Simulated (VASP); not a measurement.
Wanted: the native input for a VASP 6.6.1 run.

| Quantity | Value |
| --- | --- |
| Task | single point |
| Functional | PBE |
| Dispersion | D3(BJ) |
| Potentials or basis | VASP PAW PBE potentials, release 64 (Cl, H) |
| Cutoff | 520 eV |
| k mesh | 1 × 1 × 1 |
| Occupations | fermi-dirac, width 0.02 eV |
| Spin | no spin polarisation |
| Dipole correction | no |
| Further INCAR settings | LREAL = Auto; ALGO = Normal; EDIFF = 1e-06; NBANDS = 66 |

The structure of HCl lies in POSCAR:

```
HCl
1.0
    8.4901850000      0.0000000000      0.0000000000
    0.0000000000      8.4901850000      0.0000000000
    0.0000000000      0.0000000000      8.4901850000
Cl H
12 12
Direct
    0.5540279747      1.0094597468      1.0249364413
    0.2725264526      0.5229450242      0.3260941899
    0.1299736107      0.2290409455      0.6599267272
    0.1789006953      0.0333090504      0.2645054260
    0.7256025634      0.6917988242      0.8620306860
    0.2036351387      0.8017139791      0.9664335936
    0.8806875233      0.2345885278      0.9996013043
    0.7351312133      0.5107073639      0.3149519121
    0.7627513417      0.1401971806      0.4709555799
    0.4009571052      0.3686727674      0.9907204613
   -0.0277261332      0.7321513018      0.5627439214
    0.4241250338      0.8538800980      0.5993862325
    0.4115222460      0.9494963891      0.9973280912
    0.1645076050      0.4297550642      0.2915837523
   -0.0051471199      0.2094065088      0.5917538899
    0.1884529018      0.0967352302      0.3999559491
    0.8362597517      0.5901167053      0.8291574330
    0.1205863005      0.7992405348      0.8305001599
    0.9694017268      0.2437873851      0.8737383225
    0.6716814769      0.4464684810      0.1925635307
    0.7492769592      0.2818548712      0.4219224905
    0.4649957569      0.2415377286      0.9432303301
    0.0929661721      0.6825528537      0.4810967017
    0.5232512601      0.7864846290      0.7015630401
```

One way to write it, as run:

INCAR

```
PREC     = Accurate       # precision mode
ENCUT    = 520            # plane-wave cutoff, eV
EDIFF    = 1E-6           # SCF threshold, eV
ISMEAR   = -1             # smearing method
SIGMA    = 0.02           # smearing width, eV
LREAL    = Auto         
LASPH    = T              # aspherical terms in the spheres
NELM     = 80             # most SCF steps
ALGO     = Normal         # electronic algorithm
ISIF     = 2              # what is computed and relaxed
LWAVE    = F              # write WAVECAR
LCHARG   = F              # write CHGCAR
GGA      = PE             # functional
IVDW     = 12             # dispersion correction
NBANDS   = 66             # bands
```

KPOINTS

```
regular mesh
0
Gamma
  1 1 1
```

Potentials or basis: VASP PAW PBE potentials, release 64 (Cl, H).

Command:

```sh
$ cat potpaw_PBE.64/Cl/POTCAR potpaw_PBE.64/H/POTCAR > POTCAR
$ mpirun -np 1 vasp_gam > vasp.out
```

Results of the run:

```
Pressure                   : 0.1 GPa
Largest force              : 1.514 eV/Å
Dispersion energy per atom : -0.061 eV
```

Caveat: the k points lie up to 0.74 Å⁻¹ apart.

It took 70 s on 1 thread of Intel(R) Xeon(R) Platinum 8488C (Sapphire Rapids), with other jobs on the host, peak memory 0.51 GiB.
